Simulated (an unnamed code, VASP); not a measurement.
# MnHg in VASP and in the unnamed code

INCAR

```
  PREC = Accurate
  ENCUT = 520
  EDIFF = 1E-7
  ISMEAR = -1
  SIGMA = 0.1
  LREAL = F
  LASPH = T
  NELM = 150
  ALGO = Normal
  ISIF = 2
  LWAVE = F
  LCHARG = F
  ISPIN = 2
  MAGMOM = -0.02 -0.02 4.14 4.14
  LORBIT = 11
  LMAXMIX = 4
  GGA = CA
  NBANDS = 37
```

KPOINTS

```
Automatic mesh
0
Gamma
  6 8 6
```

POSCAR

```
MnHg
1.0
   -3.3250000000      0.0000000000     -3.3250000000
    0.0000000000     -3.3250000000      0.0000000000
   -3.3250000000      0.0000000000      3.3250000000
Hg Mn
2 2
Direct
    0.0000000000      0.0000000000      0.0000000000
    0.5000000000      0.0000000000      0.5000000000
    0.0000000000      0.5000000000      0.5000000000
    0.5000000000      0.5000000000      0.0000000000
```

Input for the unnamed code:

```yaml
crystal:
  lattice:
    - [-3.325, 0.0, -3.325]
    - [0.0, -3.325, 0.0]
    - [-3.325, 0.0, 3.325]
  atoms:
    - { symbol: Hg, position: [0.0, 0.0, 0.0] }
    - { symbol: Hg, position: [0.5, 0.0, 0.5] }
    - { symbol: Mn, position: [0.0, 0.5, 0.5] }
    - { symbol: Mn, position: [0.5, 0.5, 0.0] }
hamiltonian:
  xc: lda
  pseudopotentials: { kind: paw }
basis:
  ecutwfc: 420
kpoints:
  mp_grid: { grid: [6, 8, 6] }
scf:
  occupations: { method: fermi_dirac, width: 0.1 }
  lower_state_search: "off"
output:
  forces: true
  stress: true
magnetization:
  spin_polarized: true
```

Alike in both runs: task single point; functional LDA; k mesh 6 × 8 × 6; occupations fermi-dirac, width 0.1 eV; collinear spin.

|  | VASP | unnamed code |
| --- | --- | --- |
| version | VASP 6.6.1 | unnamed code |
| potentials or method | VASP PAW LDA potentials, release 64 (Hg, Mn_pv) | PAW, plane waves, scalar-relativistic |
| plane-wave cutoff (eV) | 520 | 420 |
| valence electrons in the cell | 50 | 70 |

```tsv
	VASP	unnamed code	unnamed code less VASP
pressure (GPa)	-10.2	-10.2	+0.01
traceless stress, the component that is largest in VASP (GPa)	0.32	0.37	+0.047
net moment per atom (μB)	1.88	1.92	+0.037
size of the moment on the site where the two differ most (μB)	3.64	3.77	+0.128
```

LDA's correlation is that of Perdew and Zunger in VASP and of Perdew and Wang (1992) in the unnamed code. Site moments also hang on the region over which each program counts them. VASP's potentials hold 50 valence electrons a cell and the unnamed code's 70, so a difference there can come from the potentials and not from the codes. The unnamed code's warnings: no starting moments.

Neither program's run includes spin-orbit coupling.
